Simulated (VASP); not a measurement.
# Ag2Pt3 in VASP: single point with PBE

Aim: the single point of Ag2Pt3 with PBE.

Program: VASP 6.6.1. These are calculated values, not measurements. Logs are shortened: lines on timing, memory, paths and dates and some standing lists are left out, and cuts for length are marked.

## 1. The cell of the first run

The cell holds a slab with vacuum, 5 atoms: a = 2.783 Å, b = 2.783 Å, c = 24.590 Å, α = 90.00°, β = 90.00°, γ = 120.00°.

## 2. Single point, PBE

File INCAR:

```
SYSTEM = Ag2Pt3
ALGO = Normal
DIPOL = 0.5 0.5 0.500
EDIFF = 1E-6
ENCUT = 400
GGA = PE
GGA_COMPAT = .False.
IDIPOL = 3
ISIF = 2
ISMEAR = -1
LASPH = .True.
LCHARG = .False.
LDIPOL = .True.
LREAL = .False.
LWAVE = .False.
NBANDS = 34
NELM = 120
NELMDL = -8
PREC = Accurate
SIGMA = 0.05
```

File KPOINTS:

```
k-points
0
Gamma
  11 11 1
  0 0 0
```

File POSCAR:

```
Ag2Pt3
1.0
    2.7830468050      0.0000000000      0.0000000000
   -1.3915234025      2.4101892331      0.0000000000
    0.0000000000      0.0000000000     24.5902133600
Pt Ag
3 2
Direct
    0.6666666700      0.3333333400      0.3049993870
    0.6666666700      0.3333333400      0.5000000000
    0.6666666700      0.3333333400      0.6950006130
    0.0000000000      0.0000000000      0.4024996935
    0.0000000000      0.0000000000      0.5975003065
```

Potentials or basis: VASP PAW PBE potentials, release 64 (Pt, Ag).

On the command line:

```console
> cat potpaw_PBE.64/Pt/POTCAR potpaw_PBE.64/Ag/POTCAR > POTCAR
> mpirun -np 1 vasp_std > vasp.out
```

OUTCAR:

```text
SYSTEM = Ag2Pt3
   EDIFF = 1E-6
   ENCUT = 400
   GGA = PE
   ISIF = 2
   ISMEAR = -1
   LASPH = .True.
   LREAL = .False.
   NELM = 120
   NELMDL = -8
   PREC = Accurate

 ion  position               nearest neighbor table
   1  0.667  0.333  0.305-   4 2.89   4 2.89   4 2.89
   2  0.667  0.333  0.500-   4 2.89   5 2.89   4 2.89   5 2.89   4 2.89   5 2.89
   3  0.667  0.333  0.695-   5 2.89   5 2.89   5 2.89
   4  0.000  0.000  0.402-   1 2.89   2 2.89   1 2.89   1 2.89   2 2.89   2 2.89
   5  0.000  0.000  0.598-   3 2.89   2 2.89   3 2.89   3 2.89   2 2.89   2 2.89

  LATTYP: Found a hexagonal cell.
 ALAT       =     2.7830468050
 C/A-ratio  =     8.8357167820

  Lattice vectors:

 A1 = (   2.7830468050,   0.0000000000,   0.0000000000)
 A2 = (  -1.3915234025,   2.4101892331,   0.0000000000)
 A3 = (   0.0000000000,   0.0000000000,  24.5902133600)

Analysis of symmetry for initial positions (statically):
=====================================================================
 Subroutine PRICEL returns:
 Original cell was already a primitive cell.

 Routine SETGRP: Setting up the symmetry group for a
 hexagonal supercell.

 Subroutine GETGRP returns: Found 12 space group operations
 (whereof 12 operations were pure point group operations)
 out of a pool of 24 trial point group operations.

The static configuration has the point symmetry D_3h.

Analysis of symmetry for dynamics (positions and initial velocities):
=====================================================================
 Subroutine PRICEL returns:
 Original cell was already a primitive cell.

 Routine SETGRP: Setting up the symmetry group for a
 hexagonal supercell.

 Subroutine GETGRP returns: Found 12 space group operations
 (whereof 12 operations were pure point group operations)
 out of a pool of 24 trial point group operations.

The dynamic configuration has the point symmetry D_3h.

 Subroutine INISYM returns: Found 12 space group operations
 (whereof 12 operations are pure point group operations),
 and found     1 'primitive' translations

----------------------------------------------------------------------------------------

                                     Primitive cell

  volume of cell :     164.9430

  direct lattice vectors                    reciprocal lattice vectors
     2.783046805  0.000000000  0.000000000     0.359318427  0.207452590  0.000000000
    -1.391523403  2.410189233  0.000000000     0.000000000  0.414905181  0.000000000
     0.000000000  0.000000000 24.590213360     0.000000000  0.000000000  0.040666585

  length of vectors
     2.783046805  2.783046805 24.590213360     0.414905181  0.414905181  0.040666585

  position of ions in fractional coordinates (direct lattice)
     0.666666670  0.333333340  0.304999387
     0.666666670  0.333333340  0.500000000
     0.666666670  0.333333340  0.695000613
     0.000000000  0.000000000  0.402499693
     0.000000000  0.000000000  0.597500307

  ion indices of the primitive-cell ions
   primitive index   ion index
                 1           1
                 2           2
                 3           3
                 4           4
                 5           5

----------------------------------------------------------------------------------------

 KPOINTS: k-points

Automatic generation of k-mesh.
 Grid dimensions read from file:
 generate k-points for:   11   11    1

 Generating k-lattice:

  Cartesian coordinates                     Fractional coordinates (reciprocal lattice)
     0.032665312  0.018859326  0.000000000     0.090909091  0.000000000  0.000000000
     0.000000000  0.037718653  0.000000000     0.000000000  0.090909091  0.000000000
     0.000000000  0.000000000  0.040666585     0.000000000  0.000000000  1.000000000

  Length of vectors
     0.037718653  0.037718653  0.040666585

  Shift w.r.t. Gamma in fractional coordinates (k-lattice)
     0.000000000  0.000000000  0.000000000

 Subroutine IBZKPT returns following result:
 ===========================================

 Found     16 irreducible k-points:

 Following reciprocal coordinates:
            Coordinates               Weight
  0.000000  0.000000  0.000000      1.000000
  0.090909  0.000000  0.000000      6.000000
  0.181818  0.000000  0.000000      6.000000
  0.272727  0.000000  0.000000      6.000000
  0.363636  0.000000  0.000000      6.000000
  0.454545  0.000000  0.000000      6.000000
[... 8 lines left out ...]
  0.272727  0.272727  0.000000      6.000000
  0.363636  0.272727  0.000000      6.000000
   k-points           NKPTS =     16   k-points in BZ     NKDIM =     16   number of bands    NBANDS=     34
   number of dos      NEDOS =    301   number of ions     NIONS =      5
   total plane-waves  NPLWV =  51840
   dimension x,y,z NGX =    18 NGY =   18 NGZ =  160
   dimension x,y,z NGXF=    36 NGYF=   36 NGZF=  320
   ions per type =               3   2
   NGX,Y,Z   is equivalent  to a cutoff of  10.75, 10.75, 10.82 a.u.
   NGXF,Y,Z  is equivalent  to a cutoff of  21.50, 21.50, 21.63 a.u.
 SYSTEM =  Ag2Pt3
   PREC   = accura    normal or accurate (medium, high low for compatibility)
   ISTART =      0    job   : 0-new  1-cont  2-samecut
   ICHARG =      2    charge: 1-file 2-atom 10-const
   ISPIN  =      1    spin polarized calculation?
   LNONCOLLINEAR =      F non collinear calculations
   LSORBIT =      F    spin-orbit coupling
   LASPH  =      T    aspherical Exc in radial PAW
   ENCUT  =  400.0 eV  29.40 Ry    5.42 a.u.   4.54  4.54 40.10*2*pi/ulx,y,z
   NELM   =    120;   NELMIN=  2; NELMDL= -8     # of ELM steps
   EDIFF  = 0.1E-05   stopping-criterion for ELM
   LREAL  =      F    real-space projection
   EDIFFG = 0.1E-04   stopping-criterion for IOM
   NSW    =      0    number of steps for IOM
   IBRION =     -1    ionic relax: 0-MD 1-quasi-New 2-CG
   NFREE  =      0    steps in history (QN), initial steepest desc. (CG)
   ISIF   =      2    stress and relaxation
   ISYM   =      2    0-nonsym 1-usesym 2-fastsym
   POTIM  = 0.5000    time-step for ionic-motion
   TEBEG  =    0.0;   TEEND  =   0.0 temperature during run
   PSTRESS=    0.0 pullay stress
   NELECT =      52.0000    total number of electrons
   NUPDOWN=      -1.0000    fix difference up-down
   EMIN   =  10.00;   EMAX   =-10.00  energy-range for DOS
   EFERMI =   0.00;   METHOD = LEGACY
   ISMEAR =    -1;   SIGMA  =   0.05  broadening in eV -4-tet -1-fermi 0-gaus
   EFERMI_NEDOS =   21; number of points for ismear=-14 and -15
   IALGO  =     38    algorithm
   IMIX   =      4    mixing-type and parameters
     AMIX     =   0.40;   BMIX     =  1.00
     AMIX_MAG =   1.60;   BMIX_MAG =  1.00
  volume/ion in A,a.u.               =      32.99       222.62
  Fermi-wavevector in a.u.,A,eV,Ry     =   1.114204  2.105540 16.890954  1.241450
  Thomas-Fermi vector in A             =   2.250796
   LORBIT       =      0    0 simple, 1 ext, 2 COOP (PROOUT), +10 PAW based schemes
   GGA     = PE    functional components
   LHFCALC =     F    Hartree Fock is set to
   AEXX    =    0.0000 exact exchange contribution
   IVDW    =     0    specifies the selected vdW correction
   LEPSILON=     F    determine dielectric tensor
   LRPA    =     F    only Hartree local field effects (RPA)
 non-spin polarized calculation
  energy-cutoff  :      400.00
  volume of cell :      164.94
 maximum number of plane-waves:      3047
 NGX is ok and might be reduce to    18
   NGX =  9   NGY =  9   NGZ = 81

 number of electron      51.9999988 magnetization

 dipolmoment           0.000000      0.000000     -0.000000 electrons x Angstroem

 Free energy of the ion-electron system (eV)
  ---------------------------------------------------
  ext. energy  EPLUGINS =         0.00000000
  ---------------------------------------------------
  free energy    TOTEN  =       -22.93405500 eV

  energy without entropy =      -22.89885591  energy(sigma->0) =      -22.91645545

 E-fermi :   1.5434     XC(G=0):  -6.9619

 val. band max:        1.5325904461   @ k =   0.4545   0.0909   0.0000
 cond. band min:       1.5934292866   @ k =   0.0000   0.0000   0.0000
 fundamental gap:      0.0608388406
 Fermi energy:         1.5433611738

 k-point     1 :       0.0000    0.0000    0.0000
  band No.  band energies     occupation
      1      -6.6963      2.00000
      2      -5.8914      2.00000
      3      -5.5677      2.00000
      4      -4.6373      2.00000
      5      -4.6144      2.00000
      6      -2.7144      2.00000
[... 26 lines left out ...]
     33       7.3726      0.00000
     34       7.6399      0.00000

 k-point     2 :       0.0909    0.0000    0.0000
  band No.  band energies     occupation
      1      -6.4182      2.00000
      2      -5.6101      2.00000
      3      -5.2769      2.00000
      4      -4.4341      2.00000
      5      -4.3912      2.00000
      6      -2.8058      2.00000
[... 26 lines left out ...]
     33       7.5832      0.00000
     34       7.8180      0.00000

 k-point     3 :       0.1818    0.0000    0.0000
  band No.  band energies     occupation
      1      -5.6645      2.00000
      2      -4.8807      2.00000
      3      -4.5491      2.00000
      4      -3.9971      2.00000
      5      -3.8997      2.00000
      6      -2.9473      2.00000
[... 26 lines left out ...]
     33       8.2116      0.00000
     34       8.3900      0.00000
[... 408 lines left out ...]
 k-point    15 :       0.2727    0.2727    0.0000
  band No.  band energies     occupation
      1      -3.7454      2.00000
      2      -3.6738      2.00000
      3      -3.3879      2.00000
      4      -3.3522      2.00000
      5      -3.1888      2.00000
      6      -3.1780      2.00000
[... 26 lines left out ...]
     33       9.1864      0.00000
     34       9.4147      0.00000

 k-point    16 :       0.3636    0.2727    0.0000
  band No.  band energies     occupation
      1      -3.6526      2.00000
      2      -3.6356      2.00000
      3      -3.3071      2.00000
      4      -3.2213      2.00000
      5      -3.1402      2.00000
      6      -3.0769      2.00000
[... 26 lines left out ...]
     33       8.2355      0.00000
     34       9.3133      0.00000

------------------------ aborting loop because EDIFF is reached ----------------------------------------

 vacuum level on the upper side and lower side of the slab       (xc-potential included)        -0.231        -0.231

  FORCE on cell =-STRESS in cart. coord.  units (eV):
  Direction    XX          YY          ZZ          XY          YZ          ZX
  --------------------------------------------------------------------------------------
  -------------------------------------------------------------------------------------
  Total       -2.1440626     -2.1440626      0.5135467     -0.0000000      0.0000000      0.0000000
  in kB      -20.8263948    -20.8263948      4.9883461     -0.0000000      0.0000000      0.0000000
  external PRESSURE =     -12.2214812 kB  Pullay stress =       0.0000000 kB

 VOLUME and BASIS-vectors are now :
 -----------------------------------------------------------------------------
  energy-cutoff  :      400.00
  volume of cell :      164.94
      direct lattice vectors                 reciprocal lattice vectors
     2.783046805  0.000000000  0.000000000     0.359318427  0.207452590  0.000000000
    -1.391523403  2.410189233  0.000000000     0.000000000  0.414905181  0.000000000
     0.000000000  0.000000000 24.590213360     0.000000000  0.000000000  0.040666585

 POSITION                                       TOTAL-FORCE (eV/Angst)
 -----------------------------------------------------------------------------------
      1.39152      0.80340      7.50000         0.000000      0.000000     -0.019241
      1.39152      0.80340     12.29511         0.000000     -0.000000      0.000000
      1.39152      0.80340     17.09021        -0.000000      0.000000      0.019241
      0.00000      0.00000      9.89755         0.000000      0.000000     -0.097848
      0.00000      0.00000     14.69266         0.000000      0.000000      0.097848
 -----------------------------------------------------------------------------------
    total drift:                               -0.000000     -0.000010      0.000000

  FREE ENERGIE OF THE ION-ELECTRON SYSTEM (eV)
  ---------------------------------------------------
  free  energy   TOTEN  =       -22.9340549952 eV

  energy  without entropy=      -22.8988559075  energy(sigma->0) =      -22.91645545

 vacuum level on the upper side and lower side of the slab         7.202         7.202
```

It took 2.2 min on 1 thread of Intel Xeon 8481C, shared host; peak memory 0.23 GiB.

What came out:

- Free energy: -22.9341 eV
- Largest force: 0.098 eV/Å
- Band gap on the k mesh: zero (bands 26 and 27 overlap by 4.54 eV)

Forces on the atoms (eV/Å):
```
Pt   0.000  0.000 -0.019
Pt   0.000  0.000  0.000
Pt   0.000  0.000  0.019
Ag   0.000  0.000 -0.098
Ag   0.000  0.000  0.098
```

Levels at points of the mesh, in eV from the Fermi level:
```
           k point  band 23  band 24  band 25  band 26  band 27  band 28  band 29  band 30
(0.00, 0.00, 0.00)    -1.99    -0.49    -0.49    -0.16    -0.16    -0.15    -0.15     0.05
```

Caveat: spin-orbit coupling is left out, which moves the levels of the heavy elements.

The gap in the log of VASP goes by the Fermi energy; the results here count the filled bands.